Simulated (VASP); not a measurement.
**KMg2Ti: relaxation of cell and atoms with PBE**

Crystal: KMg2Ti.

```
CELL_PARAMETERS angstrom
3.20994 0.00000 0.00000
-1.60497 2.77989 0.00000
0.00000 0.00000 22.99685
ATOMIC_POSITIONS crystal
K 0.33333 0.66667 0.75000
K 0.66667 0.33333 0.25000
Mg 0.33333 0.66667 0.39428
Mg 0.66667 0.33333 0.89428
Mg 0.66667 0.33333 0.60572
Mg 0.33333 0.66667 0.10572
Ti 0.00000 0.00000 0.50000
Ti 0.00000 0.00000 0.00000
```

```yaml
Program: VASP 6.6.1
Task: relaxation of cell and atoms
Functional: PBE
Potentials_or_basis: VASP PAW PBE potentials, release 64 (K_sv, Mg, Ti_sv)
Cutoff: 600 eV
k_mesh: 12 × 12 × 2
Occupations: gaussian, width 0.1 eV
Spin: no spin polarisation
Dipole_correction: no
Further_INCAR_settings: ALGO = Fast; EDIFF = 1e-06; IBRION = 2; EDIFFG = -0.01; NSW = 100; ISIF = 3
```

* Relaxed volume: 25.85 Å³/atom
* Relaxed cell: a = 3.225 Å, b = 3.225 Å, c = 22.955 Å, α = 90.00°, β = 90.00°, γ = 120.00°
* Space group after relaxing (to 0.1 Å): P6_3/mmc (No. 194)
* Energy gained by relaxing: 0.2 meV/atom
* Ionic steps: 9
* Pressure after relaxing: 0.0 GPa
* Largest force after relaxing: 0.009 eV/Å
* Band gap on the k mesh: zero (bands 25 and 26 overlap by 0.52 eV)

Forces in eV/Å, atoms in the order of the input:
```
K    0.000  0.000  0.000
K    0.000  0.000  0.000
Mg   0.000  0.000  0.009
Mg   0.000  0.000  0.009
Mg   0.000  0.000 -0.009
Mg   0.000  0.000 -0.009
Ti   0.000  0.000  0.000
Ti   0.000  0.000  0.000
```

The path:
```tsv
step	energy change (eV)	largest force (eV/Å)	pressure (GPa)	volume (Å³)
1	0.0000	0.0001	0.22	205.21
2	-0.0011	0.0129	0.05	206.25
3	-0.0013	0.0200	-0.04	206.82
4	-0.0015	0.0167	-0.02	206.81
5	-0.0016	0.0149	0.00	206.80
6	-0.0016	0.0109	0.01	206.79
7	-0.0016	0.0127	-0.01	206.79
8	-0.0016	0.0124	0.00	206.79
9	-0.0017	0.0093	-0.01	206.81
```

Final structure:
```
K Mg Ti
1.0
     3.22540    0.00000    0.00000
    -1.61270    2.79328    0.00000
     0.00000    0.00000   22.95510
K Mg Ti
2 4 2
Direct
  0.33333 0.66667 0.75000
  0.66667 0.33333 0.25000
  0.33333 0.66667 0.39444
  0.66667 0.33333 0.89444
  0.66667 0.33333 0.60556
  0.33333 0.66667 0.10556
  0.00000 0.00000 0.50000
  0.00000 0.00000 0.00000
```

Levels at points of the mesh, in eV from the Fermi level:
| k point | band 21 | band 22 | band 23 | band 24 | band 25 | band 26 | band 27 | band 28 | band 29 | band 30 |
| --- | --- | --- | --- | --- | --- | --- | --- | --- | --- | --- |
| (0.00, 0.00, 0.00) | -3.23 | -2.66 | -1.88 | -0.99 | -0.50 | -0.14 | 0.82 | 0.89 | 0.89 | 0.89 |
| (0.50, 0.00, 0.00) | -0.93 | -0.85 | -0.51 | -0.43 | -0.36 | -0.31 | 0.54 | 0.71 | 0.80 | 1.27 |
| (0.00, 0.00, 0.50) | -2.99 | -2.99 | -1.45 | -1.45 | -0.25 | -0.25 | 0.89 | 0.89 | 0.89 | 0.92 |
| (0.50, 0.00, 0.50) | -0.89 | -0.89 | -0.47 | -0.47 | -0.34 | -0.34 | 0.66 | 0.66 | 0.93 | 0.93 |

Run time: 35 min on 1 thread of Intel(R) Xeon(R) 6975P-C (Granite Rapids), with other jobs on the host, peak memory 0.62 GiB.
